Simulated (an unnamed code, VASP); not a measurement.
## Two plane-wave programs on Al3N2

The input INCAR:

```
SYSTEM = Al3N2
ALGO     = Normal         ! electronic algorithm
EDIFF    = 1E-7           ! SCF threshold, eV
EDIFFG   = -0.01          ! ionic threshold
ENCUT    = 600            ! plane-wave cutoff, eV
GGA      = PE             ! functional
IBRION   = 2              ! ionic algorithm
ISIF     = 3              ! what is computed and relaxed
ISMEAR   = 0              ! smearing method
LASPH    = .TRUE.         ! aspherical terms in the spheres
LCHARG   = .FALSE.        ! write CHGCAR
LREAL    = .FALSE.        ! projectors in reciprocal space
LWAVE    = .FALSE.        ! write WAVECAR
NELM     = 100            ! most SCF steps
NSW      = 100            ! ionic steps
PREC     = Accurate       ! precision mode
SIGMA    = 0.1            ! smearing width, eV
```

The input KPOINTS:

```
k-points
0
G
  12 12 12
  0 0 0
```

POSCAR

```
Al3N2
1.0
    1.4562802199      0.8407837770      6.8231505360
   -1.4562802199      0.8407837770      6.8231505360
    0.0000000000     -1.6815675539      6.8231505360
Al N
3 2
Direct
    0.0000000000      0.0000000000      0.0000000000
    0.2179225868      0.2179225868      0.2179225868
    0.7820774132      0.7820774132      0.7820774132
    0.3904631386      0.3904631386      0.3904631386
    0.6095368614      0.6095368614      0.6095368614
```

Input for the unnamed code:

```yaml
crystal:
  lattice:
    - [1.4562802199, 0.840783777, 6.823150536]
    - [-1.4562802199, 0.840783777, 6.823150536]
    - [0.0, -1.6815675539, 6.823150536]
  atoms:
    - { symbol: Al, position: [0.0, 0.0, 0.0] }
    - { symbol: Al, position: [0.2179225868, 0.2179225868, 0.2179225868] }
    - { symbol: Al, position: [0.7820774132, 0.7820774132, 0.7820774132] }
    - { symbol: "N", position: [0.3904631386, 0.3904631386, 0.3904631386] }
    - { symbol: "N", position: [0.6095368614, 0.6095368614, 0.6095368614] }
basis:
  ecutwfc: 420
kpoints:
  mp_grid: { grid: [12, 12, 12] }
hamiltonian:
  xc: pbe
scf:
  occupations: { method: gaussian, width: 0.1 }
output:
  forces: true
  stress: true
  eigenvalues: true
  write_density: true
  write_potential: true
  elf: true
  volumetric_format: npy
relax:
  adjacent_minimum: "off"
  f_tol: 0.01
  max_steps: 80
  cell: { stress_tol: 0.05 }
```

Alike in both runs: task relaxation of cell and atoms; functional PBE; k mesh 12 × 12 × 12; occupations gaussian, width 0.1 eV; no spin polarisation.

```csv
,VASP,unnamed code
version,VASP 6.6.1,unnamed code
potentials or method,"VASP PAW PBE potentials, release 64 (Al, N)","scalar-relativistic, plane waves, PAW"
plane-wave cutoff (eV),600,420
valence electrons in the cell,19,19
```

```tsv
	VASP	unnamed code	unnamed code less VASP
gap on the k mesh at the Fermi level, each at its own relaxed structure (eV)	none	none	-
relaxed volume (Å³/atom)	10.01	10.03	+0.016
relaxed length of the cell vector where the two differ most in proportion (Å)	7.025	7.030	+0.0045
```

A gap of «none» marks a metal or a gap that the smearing closes.

Time and hardware:

- unnamed code: 19 s of wall time on 1 thread of an Intel Xeon 6975P-C (Granite Rapids), started by `dft run input.yaml --threads 1 --pin off --max-ram 2560MiB --backend cpu --events-out ev --progress --plain --runs-dir out`.

Each run was timed once on a host shared with other jobs, which can slow it. The unnamed code's time covers its whole relaxation, of 4 steps. The unnamed code was a development build. These times show the scale of the cost.
